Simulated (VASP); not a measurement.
A run of VASP 6.6.1:

The input INCAR:

```
PREC = Accurate
ENCUT = 500
EDIFF = 1E-6
ISMEAR = 0
SIGMA = 0.1
LREAL = F
LASPH = T
NELM = 200
ALGO = Normal
ISIF = 2
LWAVE = F
LCHARG = F
ISPIN = 2
MAGMOM = 0 1 1
LORBIT = 11
LMAXMIX = 4
GGA = PS
NBANDS = 22
GGA_COMPAT = F
```

The input KPOINTS:

```
regular mesh
0
Gamma
  6 6 6
```

POSCAR

```
PIr2
1.0
    0.0000000000      2.7675000000      2.7675000000
    2.7675000000      0.0000000000      2.7675000000
    2.7675000000      2.7675000000      0.0000000000
P Ir
1 2
Direct
    0.0000000000      0.0000000000      0.0000000000
    0.2500000000      0.2500000000      0.2500000000
    0.7500000000      0.7500000000      0.7500000000
```

Potentials or basis: VASP PAW PBE potentials, release 64 (P, Ir).

The run is started by

```sh
$ cat potpaw_PBE.64/P/POTCAR potpaw_PBE.64/Ir/POTCAR > POTCAR
$ mpirun -np 1 vasp_std > vasp.out
```

Hardware: 1 thread of Intel Xeon 8481C (shared host).

Q: How long does it take, and how much memory?

A: Wall time 34 s on 1 thread of Intel Xeon 8481C, with other jobs on the host, peak memory 0.2 GiB. Counts: scf iterations 14, k points 16.
